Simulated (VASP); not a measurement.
Wanted: the native input for a VASP 6.6.1 run.

* Task: single point
* Functional: PBE
* Potentials or basis: VASP PAW PBE potentials, release 64 (Sr_sv, Ti_sv, O)
* Cutoff: 520 eV
* k mesh: 8 × 8 × 8
* Occupations: fermi-dirac, width 0.02 eV
* Spin: no spin polarisation
* Dipole correction: no
* Further INCAR settings: ALGO = Normal; EDIFF = 1e-06; NBANDS = 51

The structure of SrTiO3 lies in POSCAR:

```
SrTiO3
1.0
   -2.6992495226      2.6992495226      3.8184266518
    2.6992495226     -2.6992495226      3.8184266518
    2.6992495226      2.6992495226     -3.8184266518
Sr Ti O
2 2 6
Direct
    0.7500000000      0.2500000000      0.5000000000
    0.2500000000      0.7500000000      0.5000000000
    0.0000000000      0.0000000000      0.0000000000
    0.5000000000      0.5000000000      0.0000000000
    0.2500000000      0.2500000000      0.0000000000
    0.7500000000      0.7500000000      0.0000000000
    0.7208677267      0.2208677267      0.9417354535
    0.2208677267      0.2791322733      0.5000000000
    0.2791322733      0.7791322733      0.0582645465
    0.7791322733      0.7208677267      0.5000000000
```

These files were run (other wordings do the same):

INCAR

```
SYSTEM = SrTiO3
PREC     = Accurate       ! precision mode
ENCUT    = 520            ! plane-wave cutoff, eV
EDIFF    = 1E-6           ! SCF threshold, eV
ISMEAR   = -1             ! smearing method
SIGMA    = 0.02           ! smearing width, eV
LREAL    = .FALSE.        ! projectors in reciprocal space
LASPH    = .TRUE.         ! aspherical terms in the spheres
NELM     = 100            ! most SCF steps
ALGO     = Normal         ! electronic algorithm
ISIF     = 2              ! what is computed and relaxed
LWAVE    = .FALSE.        ! write WAVECAR
LCHARG   = .FALSE.        ! write CHGCAR
GGA      = PE             ! functional
NBANDS   = 51             ! bands
```

KPOINTS

```
regular mesh
0
G
  8 8 8
  0 0 0
```

Potentials or basis: VASP PAW PBE potentials, release 64 (Sr_sv, Ti_sv, O).

Run with:

```sh
$ cat potpaw_PBE.64/Sr_sv/POTCAR potpaw_PBE.64/Ti_sv/POTCAR potpaw_PBE.64/O/POTCAR > POTCAR
$ mpirun -np 1 vasp_std > vasp.out
```

Results of the run:

The pressure is 19.3 GPa. The largest force is 0.014 eV/Å and the band gap on the k mesh is 2.14 eV (least direct gap 2.15 eV).

Caveat: the cell stands under pressure.

It took 5.1 min on 1 thread of AMD EPYC 9R14 (Zen 4), with other jobs on the host, peak memory 0.39 GiB.
